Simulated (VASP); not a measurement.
# Rh (P6_3/mmc) in VASP: settings compared

The runs below take Rh through single point, relaxation of cell and atoms, with LDA, PBEsol, BLYP+D3(BJ).

Program: VASP 6.6.1. These are calculated values, not measurements. Logs are shortened: lines on timing, memory, paths and dates and some standing lists are left out, and cuts for length are marked.

## 1. The cell of the first run

It takes space group P6_3/mmc (No. 194, hexagonal). The conventional cell has a = 2.667 Å, b = 2.667 Å, c = 4.309 Å, α = 90.00°, β = 90.00°, γ = 120.00°. Within 3.5 Å of Rh (site symmetry -6m2) lie 12 Rh at 2.65 to 2.67 Å.

This isn't the form of Rh at room conditions, which is fcc.

## 2. Single point, LDA

Input file INCAR:

```
ALGO = Normal ; EDIFF = 1E-6
ENCUT = 520 ; GGA = CA
ISIF = 2 ; ISMEAR = 1
LASPH = T ; LCHARG = F
LREAL = F ; LWAVE = F
NBANDS = 22 ; NELM = 60
PREC = Accurate ; SIGMA = 0.15
```

Input file KPOINTS:

```
k-points
0
Gamma
  13 13 7
```

Input file POSCAR:

```
Rh
1.0
    2.6669361096      0.0000002819      0.0000000000
   -1.3334682989      2.3096342802      0.0000000000
    0.0000000000      0.0000000000      4.3089520325
Rh
2
Direct
    0.6666666667      0.3333333333      0.7500000000
    0.3333333333      0.6666666667      0.2500000000
```

Potentials or basis: VASP PAW LDA potentials, release 64 (Rh_pv).

Command:

```bash
$ cat potpaw_LDA.64/Rh_pv/POTCAR > POTCAR
$ mpirun -np 1 vasp_std > vasp.out
```

OUTCAR:

```text
EDIFF = 1E-6
   ENCUT = 520
   GGA = CA
   ISIF = 2
   ISMEAR = 1
   LASPH = T
   LREAL = F
   NELM = 60
   PREC = Accurate

 ion  position               nearest neighbor table
   1  0.667  0.333  0.750-   2 2.65   2 2.65   2 2.65   2 2.65   2 2.65   2 2.65
   2  0.333  0.667  0.250-   1 2.65   1 2.65   1 2.65   1 2.65   1 2.65   1 2.65

  LATTYP: Found a hexagonal cell.
 ALAT       =     2.6669361096
 C/A-ratio  =     1.6156937607

  Lattice vectors:

 A1 = (   2.6669361096,   0.0000002819,   0.0000000000)
 A2 = (  -1.3334682989,   2.3096342802,   0.0000000000)
 A3 = (   0.0000000000,   0.0000000000,   4.3089520325)

Analysis of symmetry for initial positions (statically):
=====================================================================
 Subroutine PRICEL returns:
 Original cell was already a primitive cell.

 Routine SETGRP: Setting up the symmetry group for a
 hexagonal supercell.

 Subroutine GETGRP returns: Found 24 space group operations
 (whereof 12 operations were pure point group operations)
 out of a pool of 24 trial point group operations.

The static configuration has the point symmetry D_3d.
 The point group associated with its full space group is D_6h.

Analysis of symmetry for dynamics (positions and initial velocities):
=====================================================================
 Subroutine PRICEL returns:
 Original cell was already a primitive cell.

 Routine SETGRP: Setting up the symmetry group for a
 hexagonal supercell.

 Subroutine GETGRP returns: Found 24 space group operations
 (whereof 12 operations were pure point group operations)
 out of a pool of 24 trial point group operations.

The dynamic configuration has the point symmetry D_3d.
 The point group associated with its full space group is D_6h.

 Subroutine INISYM returns: Found 24 space group operations
 (whereof 12 operations are pure point group operations),
 and found     1 'primitive' translations

----------------------------------------------------------------------------------------

                                     Primitive cell

  volume of cell :      26.5416

  direct lattice vectors                    reciprocal lattice vectors
     2.666936110  0.000000282  0.000000000     0.374962091  0.216484517  0.000000000
    -1.333468299  2.309634280  0.000000000    -0.000000046  0.432968954  0.000000000
     0.000000000  0.000000000  4.308952032     0.000000000  0.000000000  0.232074990

  length of vectors
     2.666936110  2.666936110  4.308952032     0.432968954  0.432968954  0.232074990

  position of ions in fractional coordinates (direct lattice)
     0.666666667  0.333333333  0.750000000
     0.333333333  0.666666667  0.250000000

  ion indices of the primitive-cell ions
   primitive index   ion index
                 1           1
                 2           2

----------------------------------------------------------------------------------------

 KPOINTS: k-points

Automatic generation of k-mesh.
 Grid dimensions read from file:
 generate k-points for:   13   13    7

 Generating k-lattice:

  Cartesian coordinates                     Fractional coordinates (reciprocal lattice)
     0.028843238  0.016652655  0.000000000     0.076923077  0.000000000  0.000000000
    -0.000000004  0.033305304  0.000000000    -0.000000000  0.076923077  0.000000000
     0.000000000  0.000000000  0.033153570     0.000000000  0.000000000  0.142857143

  Length of vectors
     0.033305304  0.033305304  0.033153570

  Shift w.r.t. Gamma in fractional coordinates (k-lattice)
     0.000000000  0.000000000  0.000000000

 Subroutine IBZKPT returns following result:
 ===========================================

 Found     84 irreducible k-points:

 Following reciprocal coordinates:
            Coordinates               Weight
  0.000000  0.000000  0.000000      1.000000
  0.076923  0.000000  0.000000      6.000000
  0.153846  0.000000  0.000000      6.000000
  0.230769 -0.000000  0.000000      6.000000
  0.307692  0.000000  0.000000      6.000000
  0.384615 -0.000000  0.000000      6.000000
[... 16 lines left out ...]
  0.076923  0.000000  0.142857     12.000000
  0.153846  0.000000  0.142857     12.000000
 [... further k-points ...]
   k-points           NKPTS =     84   k-points in BZ     NKDIM =     84   number of bands    NBANDS=     22
   number of dos      NEDOS =    301   number of ions     NIONS =      2
   total plane-waves  NPLWV =  12800
   dimension x,y,z NGX =    20 NGY =   20 NGZ =   32
   dimension x,y,z NGXF=    40 NGYF=   40 NGZF=   64
   ions per type =               2
   NGX,Y,Z   is equivalent  to a cutoff of  12.47, 12.47, 12.35 a.u.
   NGXF,Y,Z  is equivalent  to a cutoff of  24.93, 24.93, 24.69 a.u.
 SYSTEM =  unknown system
   PREC   = accura    normal or accurate (medium, high low for compatibility)
   ISTART =      0    job   : 0-new  1-cont  2-samecut
   ICHARG =      2    charge: 1-file 2-atom 10-const
   ISPIN  =      1    spin polarized calculation?
   LNONCOLLINEAR =      F non collinear calculations
   LSORBIT =      F    spin-orbit coupling
   LASPH  =      T    aspherical Exc in radial PAW
   ENCUT  =  520.0 eV  38.22 Ry    6.18 a.u.   4.96  4.96  8.01*2*pi/ulx,y,z
   NELM   =     60;   NELMIN=  2; NELMDL= -5     # of ELM steps
   EDIFF  = 0.1E-05   stopping-criterion for ELM
   LREAL  =      F    real-space projection
   EDIFFG = 0.1E-04   stopping-criterion for IOM
   NSW    =      0    number of steps for IOM
   IBRION =     -1    ionic relax: 0-MD 1-quasi-New 2-CG
   NFREE  =      0    steps in history (QN), initial steepest desc. (CG)
   ISIF   =      2    stress and relaxation
   ISYM   =      2    0-nonsym 1-usesym 2-fastsym
   POTIM  = 0.5000    time-step for ionic-motion
   TEBEG  =    0.0;   TEEND  =   0.0 temperature during run
   PSTRESS=    0.0 pullay stress
   NELECT =      30.0000    total number of electrons
   NUPDOWN=      -1.0000    fix difference up-down
   EMIN   =  10.00;   EMAX   =-10.00  energy-range for DOS
   EFERMI =   0.00;   METHOD = LEGACY
   ISMEAR =     1;   SIGMA  =   0.15  broadening in eV -4-tet -1-fermi 0-gaus
   EFERMI_NEDOS =   21; number of points for ismear=-14 and -15
   IALGO  =     38    algorithm
   IMIX   =      4    mixing-type and parameters
     AMIX     =   0.40;   BMIX     =  1.00
     AMIX_MAG =   1.60;   BMIX_MAG =  1.00
  volume/ion in A,a.u.               =      13.27        89.56
  Fermi-wavevector in a.u.,A,eV,Ry     =   1.705321  3.222589 39.567359  2.908119
  Thomas-Fermi vector in A             =   2.784562
   LORBIT       =      0    0 simple, 1 ext, 2 COOP (PROOUT), +10 PAW based schemes
   GGA     = CA    functional components
   LHFCALC =     F    Hartree Fock is set to
   AEXX    =    0.0000 exact exchange contribution
   IVDW    =     0    specifies the selected vdW correction
   LEPSILON=     F    determine dielectric tensor
   LRPA    =     F    only Hartree local field effects (RPA)
 non-spin polarized calculation
 Methfessel and Paxton  Order N= 1 SIGMA  =   0.15
  energy-cutoff  :      520.00
  volume of cell :       26.54
 maximum number of plane-waves:       738
 NGX is ok and might be reduce to    20

 number of electron      29.9999996 magnetization

 Free energy of the ion-electron system (eV)
  ---------------------------------------------------
  ext. energy  EPLUGINS =         0.00000000
  ---------------------------------------------------
  free energy    TOTEN  =       -17.28053385 eV

  energy without entropy =      -17.28075652  energy(sigma->0) =      -17.28060808

 E-fermi :  12.5132     XC(G=0): -14.5762

 val. band max:       12.5127457223   @ k =   0.3077   0.0769   0.4286
 cond. band min:      12.5178481664   @ k =   0.0000   0.0000   0.2857
 fundamental gap:      0.0051024441
 Fermi energy:        12.5132239566

 k-point     1 :       0.0000    0.0000    0.0000
  band No.  band energies     occupation
      1     -34.7087      2.00000
      2     -33.9400      2.00000
      3     -33.9400      2.00000
      4     -33.8442      2.00000
      5     -33.8170      2.00000
      6     -33.8170      2.00000
[... 14 lines left out ...]
     21      30.5755      0.00000
     22      31.2642      0.00000

 k-point     2 :       0.0769    0.0000    0.0000
  band No.  band energies     occupation
      1     -34.6929      2.00000
      2     -33.9759      2.00000
      3     -33.9516      2.00000
      4     -33.8543      2.00000
      5     -33.8508      2.00000
      6     -33.8226      2.00000
[... 14 lines left out ...]
     21      30.8258      0.00000
     22      31.4818      0.00000

 k-point     3 :       0.1538    0.0000    0.0000
  band No.  band energies     occupation
      1     -34.6474      2.00000
      2     -34.0754      2.00000
      3     -33.9832      2.00000
      4     -33.9561      2.00000
      5     -33.8707      2.00000
      6     -33.8387      2.00000
[... 14 lines left out ...]
     21      31.3201      0.00000
     22      31.3776      0.00000

 k-point     4 :       0.2308   -0.0000    0.0000
  band No.  band energies     occupation
      1     -34.5777      2.00000
      2     -34.2158      2.00000
      3     -34.0959      2.00000
      4     -34.0263      2.00000
      5     -33.9041      2.00000
      6     -33.8626      2.00000
[... 14 lines left out ...]
     21      30.2134      0.00000
     22      30.2680      0.00000

 k-point     5 :       0.3077    0.0000    0.0000
  band No.  band energies     occupation
      1     -34.4930      2.00000
      2     -34.3649      2.00000
      3     -34.2401      2.00000
      4     -34.0706      2.00000
      5     -33.9501      2.00000
      6     -33.8889      2.00000
[... 417 lines left out ...]
 k-point    22 :       0.0000    0.0000    0.1429
  band No.  band energies     occupation
      1     -34.6676      2.00000
      2     -33.9339      2.00000
      3     -33.9339      2.00000
      4     -33.8888      2.00000
      5     -33.8232      2.00000
      6     -33.8232      2.00000
[... 14 lines left out ...]
     21      30.7237      0.00000
     22      31.2566      0.00000

 k-point    23 :       0.0769    0.0000    0.1429
  band No.  band energies     occupation
      1     -34.6537      2.00000
      2     -33.9690      2.00000
      3     -33.9453      2.00000
      4     -33.9085      2.00000
      5     -33.8459      2.00000
      6     -33.8290      2.00000
[... 14 lines left out ...]
     21      30.9420      0.00000
     22      31.4512      0.00000

 k-point    24 :       0.1538    0.0000    0.1429
  band No.  band energies     occupation
      1     -34.6145      2.00000
      2     -34.0658      2.00000
      3     -33.9920      2.00000
      4     -33.9761      2.00000
      5     -33.8795      2.00000
      6     -33.8459      2.00000
[... 14 lines left out ...]
     21      30.8621      0.00000
     22      31.2350      0.00000

 [... further k-points ...]

------------------------ aborting loop because EDIFF is reached ----------------------------------------

  FORCE on cell =-STRESS in cart. coord.  units (eV):
  Direction    XX          YY          ZZ          XY          YZ          ZX
  --------------------------------------------------------------------------------------
  -------------------------------------------------------------------------------------
  Total        0.1240273      0.1240273      0.1601340      0.0000000     -0.0000000      0.0000000
  in kB        7.4868723      7.4868723      9.6664434      0.0000000     -0.0000000      0.0000000
  external PRESSURE =       8.2133960 kB  Pullay stress =       0.0000000 kB

 VOLUME and BASIS-vectors are now :
 -----------------------------------------------------------------------------
  energy-cutoff  :      520.00
  volume of cell :       26.54
      direct lattice vectors                 reciprocal lattice vectors
     2.666936110  0.000000282  0.000000000     0.374962091  0.216484517  0.000000000
    -1.333468299  2.309634280  0.000000000    -0.000000046  0.432968954  0.000000000
     0.000000000  0.000000000  4.308952032     0.000000000  0.000000000  0.232074990

 POSITION                                       TOTAL-FORCE (eV/Angst)
 -----------------------------------------------------------------------------------
      1.33347      0.76988      3.23171        -0.000000     -0.000000      0.000000
     -0.00000      1.53976      1.07724         0.000000      0.000000      0.000000
 -----------------------------------------------------------------------------------
    total drift:                               -0.000000      0.000000     -0.000000

  FREE ENERGIE OF THE ION-ELECTRON SYSTEM (eV)
  ---------------------------------------------------
  free  energy   TOTEN  =       -17.2805338544 eV

  energy  without entropy=      -17.2807565171  energy(sigma->0) =      -17.28060808
```

Run time: 48 s. Hardware: 1 thread of Intel Xeon Platinum 8488C (Sapphire Rapids), shared host; peak memory 0.15 GiB.

What came out:

```
Free energy            : -17.2805 eV
Pressure               : 0.8 GPa
Band gap on the k mesh : zero (bands 15 and 16 overlap by 2.51 eV)
```

Levels at points of the mesh, in eV from the Fermi level:
```tsv
k point	band 11	band 12	band 13	band 14	band 15	band 16	band 17	band 18	band 19	band 20
(0.00, 0.00, 0.00)	-3.27	-2.70	-2.70	-2.08	-2.08	0.11	0.11	0.62	8.91	15.80
```

## 3. Single point, PBEsol

This run uses another cell than the first one, of 13.55 Å³/atom.

Input file INCAR:

```
PREC = Accurate ; ENCUT = 520
EDIFF = 1E-6 ; ISMEAR = 1
SIGMA = 0.15 ; LREAL = False
LASPH = True ; NELM = 60
ALGO = Normal ; ISIF = 2
LWAVE = False ; LCHARG = False
GGA = PS ; NBANDS = 22
```

Input file KPOINTS:

```
regular mesh
0
Gamma
  13 13 7
```

Input file POSCAR:

```
Rh
1.0
    2.6859021130      0.0000002839      0.0000000000
   -1.3429513024      2.3260593200      0.0000000000
    0.0000000000      0.0000000000      4.3381516645
Rh
2
Direct
    0.6666666667      0.3333333333      0.7500000000
    0.3333333333      0.6666666667      0.2500000000
```

Potentials or basis: VASP PAW PBE potentials, release 64 (Rh_pv).

Command:

```bash
$ cat potpaw_PBE.64/Rh_pv/POTCAR > POTCAR
$ mpirun -np 1 vasp_std > vasp.out
```

Run time: 50 s. Hardware: 1 thread of Intel Xeon Platinum 8488C (Sapphire Rapids), shared host; peak memory 0.16 GiB.

It converged, with:

* Free energy: -16.1910 eV
* Pressure: -0.2 GPa
* Band gap on the k mesh: zero (bands 15 and 16 overlap by 2.42 eV)

Stress tensor (GPa, compression positive):
```
-0.25  0.00  0.00
 0.00 -0.25  0.00
 0.00  0.00 -0.02
```

Levels at points of the mesh, in eV from the Fermi level:
| k point | band 11 | band 12 | band 13 | band 14 | band 15 | band 16 | band 17 | band 18 | band 19 | band 20 |
| --- | --- | --- | --- | --- | --- | --- | --- | --- | --- | --- |
| (0.00, 0.00, 0.00) | -3.15 | -2.61 | -2.61 | -2.01 | -2.01 | 0.11 | 0.11 | 0.60 | 8.71 | 15.77 |

Caveat: the PAW data sets were made with another functional, which shifts forces and pressure a little.

[end of part 1 of 2]
